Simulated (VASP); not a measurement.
# AlN in VASP: a series of runs

The runs below take AlN through single point, with PBE+D3(BJ).

Program: VASP 6.6.1. These are calculated values, not measurements. Logs are shortened: lines on timing, memory, paths and dates and some standing lists are left out, and cuts for length are marked.

### 1 The cell of the first run

The cell holds a slab with vacuum, 4 atoms: a = 3.121 Å, b = 3.121 Å, c = 17.500 Å, α = 90.00°, β = 90.00°, γ = 120.00°.

### 2 Single point, PBE+D3(BJ) (layers slid over each other)

INCAR

```
PREC     = Accurate       # precision mode
ENCUT    = 520            # plane-wave cutoff, eV
EDIFF    = 1E-6           # SCF threshold, eV
ISMEAR   = 0              # smearing method
SIGMA    = 0.05           # smearing width, eV
LREAL    = F              # projectors in reciprocal space
LASPH    = T              # aspherical terms in the spheres
NELM     = 120            # most SCF steps
ALGO     = Normal         # electronic algorithm
ISIF     = 2              # what is computed and relaxed
LWAVE    = F              # write WAVECAR
LCHARG   = F              # write CHGCAR
LDIPOL   = T            
IDIPOL   = 3            
DIPOL    = 0.5 0.5 0.409
GGA      = PE             # functional
IVDW     = 12             # dispersion correction
NBANDS   = 16             # bands
GGA_COMPAT= F            
NELMDL   = -8
```

KPOINTS

```
Automatic mesh
0
Gamma
  9 9 1
```

POSCAR

```
AlN
1.0
    3.1214342214      0.0000000000      0.0000000000
   -1.5607171107      2.7032413320      0.0000000000
    0.0000000000      0.0000000000     17.5000000000
Al N
2 2
Direct
    0.3333333333      0.6666666667      0.2571428571
    0.8333333333      0.6666666667      0.5600000000
    0.6666666667      0.3333333333      0.2571428571
    1.1666666667      0.3333333333      0.5600000000
```

Potentials or basis: VASP PAW PBE potentials, release 64 (Al, N).

Started as:

```sh
$ cat potpaw_PBE.64/Al/POTCAR potpaw_PBE.64/N/POTCAR > POTCAR
$ mpirun -np 1 vasp_std > vasp.out
```

OUTCAR:

```text
PREC = Accurate
   ENCUT = 520
   EDIFF = 1E-6
   ISMEAR = 0
   LREAL = F
   LASPH = T
   NELM = 120
   ISIF = 2
   GGA = PE
   IVDW = 12
   NELMDL = -8
 IVDW          = 12

 ion  position               nearest neighbor table
   1  0.333  0.667  0.257-   3 1.80   3 1.80   3 1.80
   2  0.833  0.667  0.560-   4 1.80   4 1.80   4 1.80
   3  0.667  0.333  0.257-   1 1.80   1 1.80   1 1.80
   4  0.167  0.333  0.560-   2 1.80   2 1.80   2 1.80

  LATTYP: Found a hexagonal cell.
 ALAT       =     3.1214342214
 C/A-ratio  =     5.6063971747

  Lattice vectors:

 A1 = (   3.1214342214,   0.0000000000,   0.0000000000)
 A2 = (  -1.5607171107,   2.7032413320,   0.0000000000)
 A3 = (   0.0000000000,   0.0000000000,  17.5000000000)

Analysis of symmetry for initial positions (statically):
=====================================================================
 Subroutine PRICEL returns:
 Original cell was already a primitive cell.

 Routine SETGRP: Setting up the symmetry group for a
 hexagonal supercell.

 Subroutine GETGRP returns: Found  4 space group operations
 (whereof  2 operations were pure point group operations)
 out of a pool of 24 trial point group operations.

The static configuration has the point symmetry C_1h.
 The point group associated with its full space group is C_2v.

Analysis of symmetry for dynamics (positions and initial velocities):
=====================================================================
 Subroutine PRICEL returns:
 Original cell was already a primitive cell.

 Routine SETGRP: Setting up the symmetry group for a
 hexagonal supercell.

 Subroutine GETGRP returns: Found  4 space group operations
 (whereof  2 operations were pure point group operations)
 out of a pool of 24 trial point group operations.

The dynamic configuration has the point symmetry C_1h.
 The point group associated with its full space group is C_2v.

 Subroutine INISYM returns: Found  4 space group operations
 (whereof  2 operations are pure point group operations),
 and found     1 'primitive' translations

----------------------------------------------------------------------------------------

                                     Primitive cell

  volume of cell :     147.6648

  direct lattice vectors                    reciprocal lattice vectors
     3.121434221  0.000000000  0.000000000     0.320365553  0.184963138  0.000000000
    -1.560717111  2.703241332  0.000000000     0.000000000  0.369926276  0.000000000
     0.000000000  0.000000000 17.500000000     0.000000000  0.000000000  0.057142857

  length of vectors
     3.121434221  3.121434221 17.500000000     0.369926276  0.369926276  0.057142857

  position of ions in fractional coordinates (direct lattice)
     0.333333333  0.666666667  0.257142857
     0.833333333  0.666666667  0.560000000
     0.666666667  0.333333333  0.257142857
     0.166666667  0.333333333  0.560000000

  ion indices of the primitive-cell ions
   primitive index   ion index
                 1           1
                 2           2
                 3           3
                 4           4

----------------------------------------------------------------------------------------

 KPOINTS: Automatic mesh

Automatic generation of k-mesh.
 Grid dimensions read from file:
 generate k-points for:    9    9    1

 Generating k-lattice:

  Cartesian coordinates                     Fractional coordinates (reciprocal lattice)
     0.035596173  0.020551460  0.000000000     0.111111111  0.000000000  0.000000000
     0.000000000  0.041102920  0.000000000     0.000000000  0.111111111  0.000000000
     0.000000000  0.000000000  0.057142857     0.000000000  0.000000000  1.000000000

  Length of vectors
     0.041102920  0.041102920  0.057142857

  Shift w.r.t. Gamma in fractional coordinates (k-lattice)
     0.000000000  0.000000000  0.000000000

 Subroutine IBZKPT returns following result:
 ===========================================

 Found     25 irreducible k-points:

 Following reciprocal coordinates:
            Coordinates               Weight
  0.000000  0.000000  0.000000      1.000000
  0.111111  0.000000  0.000000      4.000000
  0.000000  0.111111  0.000000      2.000000
  0.222222  0.000000  0.000000      4.000000
  0.000000  0.222222  0.000000      2.000000
  0.333333  0.000000  0.000000      4.000000
[... 16 lines left out ...]
 -0.222222 -0.444444  0.000000      4.000000
  0.444444  0.333333  0.000000      4.000000
   k-points           NKPTS =     25   k-points in BZ     NKDIM =     25   number of bands    NBANDS=     16
   number of dos      NEDOS =    301   number of ions     NIONS =      4
   total plane-waves  NPLWV =  80640
   dimension x,y,z NGX =    24 NGY =   24 NGZ =  140
   dimension x,y,z NGXF=    48 NGYF=   48 NGZF=  280
   ions per type =               2   2
   NGX,Y,Z   is equivalent  to a cutoff of  12.78, 12.78, 13.30 a.u.
   NGXF,Y,Z  is equivalent  to a cutoff of  25.56, 25.56, 26.60 a.u.
 SYSTEM =  unknown system
   PREC   = accura    normal or accurate (medium, high low for compatibility)
   ISTART =      0    job   : 0-new  1-cont  2-samecut
   ICHARG =      2    charge: 1-file 2-atom 10-const
   ISPIN  =      1    spin polarized calculation?
   LNONCOLLINEAR =      F non collinear calculations
   LSORBIT =      F    spin-orbit coupling
   LASPH  =      T    aspherical Exc in radial PAW
   ENCUT  =  520.0 eV  38.22 Ry    6.18 a.u.   5.80  5.80 32.54*2*pi/ulx,y,z
   NELM   =    120;   NELMIN=  2; NELMDL= -8     # of ELM steps
   EDIFF  = 0.1E-05   stopping-criterion for ELM
   LREAL  =      F    real-space projection
   EDIFFG = 0.1E-04   stopping-criterion for IOM
   NSW    =      0    number of steps for IOM
   IBRION =     -1    ionic relax: 0-MD 1-quasi-New 2-CG
   NFREE  =      0    steps in history (QN), initial steepest desc. (CG)
   ISIF   =      2    stress and relaxation
   ISYM   =      2    0-nonsym 1-usesym 2-fastsym
   POTIM  = 0.5000    time-step for ionic-motion
   TEBEG  =    0.0;   TEEND  =   0.0 temperature during run
   PSTRESS=    0.0 pullay stress
   NELECT =      16.0000    total number of electrons
   NUPDOWN=      -1.0000    fix difference up-down
   EMIN   =  10.00;   EMAX   =-10.00  energy-range for DOS
   EFERMI =   0.00;   METHOD = LEGACY
   ISMEAR =     0;   SIGMA  =   0.05  broadening in eV -4-tet -1-fermi 0-gaus
   EFERMI_NEDOS =   21; number of points for ismear=-14 and -15
   IALGO  =     38    algorithm
   IMIX   =      4    mixing-type and parameters
     AMIX     =   0.40;   BMIX     =  1.00
     AMIX_MAG =   1.60;   BMIX_MAG =  1.00
  volume/ion in A,a.u.               =      36.92       249.12
  Fermi-wavevector in a.u.,A,eV,Ry     =   0.780469  1.474873  8.287748  0.609132
  Thomas-Fermi vector in A             =   1.883787
   LORBIT       =      0    0 simple, 1 ext, 2 COOP (PROOUT), +10 PAW based schemes
   GGA     = PE    functional components
   LHFCALC =     F    Hartree Fock is set to
   AEXX    =    0.0000 exact exchange contribution
   IVDW    =    12    specifies the selected vdW correction
   LEPSILON=     F    determine dielectric tensor
   LRPA    =     F    only Hartree local field effects (RPA)
 non-spin polarized calculation
 Gauss-broadening in eV      SIGMA  =   0.05
  energy-cutoff  :      520.00
  volume of cell :      147.66
 maximum number of plane-waves:      4006
   NGX = 11   NGY = 11   NGZ = 65

 number of electron      15.9999999 magnetization

 dipolmoment           0.000000      0.000000     -0.000000 electrons x Angstroem

 Free energy of the ion-electron system (eV)
  ---------------------------------------------------
  ext. energy  EPLUGINS =         0.00000000
  ---------------------------------------------------
  free energy    TOTEN  =       -27.74136014 eV

  energy without entropy =      -27.74136014  energy(sigma->0) =      -27.74136014

 E-fermi :  -1.8652     XC(G=0):  -4.4433

 val. band max:       -2.0868389413   @ k =   0.3333   0.3333   0.0000
 cond. band min:       0.5276302340   @ k =   0.0000   0.0000   0.0000
 fundamental gap:      2.6144691753
 Fermi energy:        -1.8652390874

 k-point     1 :       0.0000    0.0000    0.0000
  band No.  band energies     occupation
      1     -15.7916      2.00000
      2     -15.7880      2.00000
      3      -4.4435      2.00000
      4      -4.2776      2.00000
      5      -2.8029      2.00000
      6      -2.8029      2.00000
[... 8 lines left out ...]
     15       6.1098      0.00000
     16       8.0919      0.00000

 k-point     2 :       0.1111    0.0000    0.0000
  band No.  band energies     occupation
      1     -15.6596      2.00000
      2     -15.6561      2.00000
      3      -4.2718      2.00000
      4      -4.1128      2.00000
      5      -3.4495      2.00000
      6      -3.4407      2.00000
[... 8 lines left out ...]
     15       6.1060      0.00000
     16       8.1775      0.00000

 k-point     3 :       0.0000    0.1111    0.0000
  band No.  band energies     occupation
      1     -15.6596      2.00000
      2     -15.6561      2.00000
      3      -4.2718      2.00000
      4      -4.1127      2.00000
      5      -3.4503      2.00000
      6      -3.4402      2.00000
[... 8 lines left out ...]
     15       6.1063      0.00000
     16       8.1824      0.00000
[... 362 lines left out ...]
 k-point    23 :      -0.2222   -0.4444    0.0000
  band No.  band energies     occupation
      1     -14.3040      2.00000
      2     -14.3029      2.00000
      3      -6.3847      2.00000
      4      -6.3759      2.00000
      5      -4.8617      2.00000
      6      -4.8606      2.00000
[... 8 lines left out ...]
     15       6.8317      0.00000
     16       7.2493      0.00000

 k-point    24 :       0.4444    0.3333    0.0000
  band No.  band energies     occupation
      1     -14.3037      2.00000
      2     -14.3033      2.00000
      3      -6.3813      2.00000
      4      -6.3788      2.00000
      5      -4.8635      2.00000
      6      -4.8592      2.00000
[... 8 lines left out ...]
     15       7.0184      0.00000
     16       7.1439      0.00000

 [... further k-points ...]

------------------------ aborting loop because EDIFF is reached ----------------------------------------

 vacuum level on the upper side and lower side of the slab       (xc-potential included)        -0.097        -0.090

 Edisp (eV)   -0.41804

 E8    (eV) :    -0.1653

  FORCE on cell =-STRESS in cart. coord.  units (eV):
  Direction    XX          YY          ZZ          XY          YZ          ZX
  --------------------------------------------------------------------------------------
  -------------------------------------------------------------------------------------
  Total      -0.09029    -0.10134    -0.24647     0.00000     0.00000     0.00000
  in kB      -0.97962    -1.09960    -2.67425     0.00000     0.00000     0.00000
  external pressure =       -1.58 kB  Pullay stress =        0.00 kB

 VOLUME and BASIS-vectors are now :
 -----------------------------------------------------------------------------
  energy-cutoff  :      520.00
  volume of cell :      147.66
      direct lattice vectors                 reciprocal lattice vectors
     3.121434221  0.000000000  0.000000000     0.320365553  0.184963138  0.000000000
    -1.560717111  2.703241332  0.000000000     0.000000000  0.369926276  0.000000000
     0.000000000  0.000000000 17.500000000     0.000000000  0.000000000  0.057142857

 POSITION                                       TOTAL-FORCE (eV/Angst)
 -----------------------------------------------------------------------------------
     -0.00000      1.80216      4.50000         0.000000     -0.000790      0.033942
      1.56072      1.80216      9.80000         0.000000     -0.000790     -0.033942
      1.56072      0.90108      4.50000         0.000000      0.000790      0.005682
      0.00000      0.90108      9.80000         0.000000      0.000790     -0.005682
 -----------------------------------------------------------------------------------
    total drift:                               -0.000002      0.000366     -0.000013

  FREE ENERGIE OF THE ION-ELECTRON SYSTEM (eV)
  ---------------------------------------------------
  free  energy   TOTEN  =       -28.1593951640 eV

  energy  without entropy=      -28.1593951640  energy(sigma->0) =      -28.15939516

 vacuum level on the upper side and lower side of the slab         3.128         3.135
```

Wall time 71 s (1 thread of Intel Xeon 8481C, shared host); peak memory 0.28 GiB.

What came out:

```yaml
Free_energy: -28.1594 eV
Largest_force: 0.034 eV/Å
Band_gap_on_the_k_mesh: 2.61 eV (least direct gap 3.33 eV)
Dispersion_energy_per_atom: -0.105 eV
```

Forces on the atoms (eV/Å):
```
Al   0.000 -0.001  0.034
Al   0.000 -0.001 -0.034
N    0.000  0.001  0.006
N    0.000  0.001 -0.006
```

Caveat: the cell differs from its parent crystal (layers slid over each other).

### 3 Single point, PBE+D3(BJ) (layers slid over each other)

INCAR

```
PREC = Accurate ; ENCUT = 520
EDIFF = 1E-6 ; ISMEAR = 0
SIGMA = 0.05 ; LREAL = False
LASPH = True ; NELM = 120
ALGO = Normal ; ISIF = 2
LWAVE = False ; LCHARG = False
LDIPOL = True ; IDIPOL = 3
DIPOL = 0.5 0.5 0.357 ; GGA = PE
IVDW = 12 ; NBANDS = 16
GGA_COMPAT = False ; NELMDL = -8
```

KPOINTS

```
regular mesh
0
Gamma
  9 9 1
```

POSCAR

```
AlN
1.0
    3.1214342214      0.0000000000      0.0000000000
   -1.5607171107      2.7032413320      0.0000000000
    0.0000000000      0.0000000000     17.5000000000
Al N
2 2
Direct
    0.3333333333      0.6666666667      0.2571428571
    0.8333333333      0.6666666667      0.4571428571
    0.6666666667      0.3333333333      0.2571428571
    1.1666666667      0.3333333333      0.4571428571
```

Potentials or basis: VASP PAW PBE potentials, release 64 (Al, N).

Started as:

```sh
$ cat potpaw_PBE.64/Al/POTCAR potpaw_PBE.64/N/POTCAR > POTCAR
$ mpirun -np 1 vasp_std > vasp.out
```

It took 2.6 min on 1 thread of Intel Xeon 8481C, shared host; peak memory 0.28 GiB.

The run converged. Its results:

```
Free energy                : -28.3281 eV
Largest force              : 0.205 eV/Å
Band gap on the k mesh     : 2.50 eV (least direct gap 3.28 eV)
Dispersion energy per atom : -0.135 eV
```

Forces in eV/Å, atoms in the order of the input:
```
Al   0.000 -0.057  0.197
Al   0.000 -0.057 -0.197
N    0.000  0.057 -0.052
N    0.000  0.057  0.052
```

Levels at points of the mesh, in eV from the valence-band top:
```csv
k point,band 5,band 6,band 7,band 8,band 9,band 10,band 11,band 12
"(0.00, 0.00, 0.00)",-0.82,-0.81,-0.80,-0.77,2.50,3.94,5.00,5.93
```

Caveat: the cell differs from its parent crystal (layers slid over each other).

### 4 Single point, PBE+D3(BJ) (layers slid over each other)

INCAR

```
ALGO = Normal
DIPOL = 0.5 0.5 0.365
EDIFF = 1E-6
ENCUT = 520
GGA = PE
GGA_COMPAT = False
IDIPOL = 3
ISIF = 2
ISMEAR = 0
IVDW = 12
LASPH = True
LCHARG = False
LDIPOL = True
LREAL = False
LWAVE = False
NBANDS = 16
NELM = 120
NELMDL = -8
PREC = Accurate
SIGMA = 0.05
```

KPOINTS

```
k-points
0
Gamma
  9 9 1
```

POSCAR

```
AlN
1.0
    3.1214342214      0.0000000000      0.0000000000
   -1.5607171107      2.7032413320      0.0000000000
    0.0000000000      0.0000000000     17.5000000000
Al N
2 2
Direct
    0.3333333333      0.6666666667      0.2571428571
    0.8333333333      0.6666666667      0.4725714286
    0.6666666667      0.3333333333      0.2571428571
    1.1666666667      0.3333333333      0.4725714286
```

Started as:

```sh
$ cat potpaw_PBE.64/Al/POTCAR potpaw_PBE.64/N/POTCAR > POTCAR
$ mpirun -np 1 vasp_std > vasp.out
```

Wall time 74 s (1 thread of Intel Xeon 8481C, shared host); peak memory 0.29 GiB.

Results (log left out):

| Quantity | Value |
| --- | --- |
| Free energy | -28.2891 eV |
| Largest force | 0.165 eV/Å |
| Band gap on the k mesh | 2.50 eV (least direct gap 3.25 eV) |
| Dispersion energy per atom | -0.129 eV |

Forces on the atoms (eV/Å):
```
Al   0.000 -0.031  0.162
Al   0.000 -0.031 -0.162
N    0.000  0.031 -0.022
N    0.000  0.031  0.022
```

Levels at points of the mesh, in eV from the valence-band top:
| k point | band 6 | band 7 | band 8 | band 9 | band 10 | band 11 |
| --- | --- | --- | --- | --- | --- | --- |
| (0.00, 0.00, 0.00) | -0.77 | -0.76 | -0.74 | 2.50 | 3.85 | 4.99 |

Caveat: the cell differs from its parent crystal (layers slid over each other).

### 5 Overview

```csv
cell,gap on the mesh (eV),largest force (eV/Å)
"as given, atomic positions A",2.61,0.03
"as given, atomic positions B",2.50,0.21
"as given, atomic positions C",2.50,0.17
```

Alike in all rows: task single point; level PBE+D3(BJ); potentials or basis VASP PAW PBE potentials, release 64 (Al, N); no spin polarisation; k mesh 9 × 9 × 1; cutoff (eV) 520; smearing gaussian 0.05 eV.

Total energies depend on the potentials used, so only differences within one code and one set of settings carry meaning.
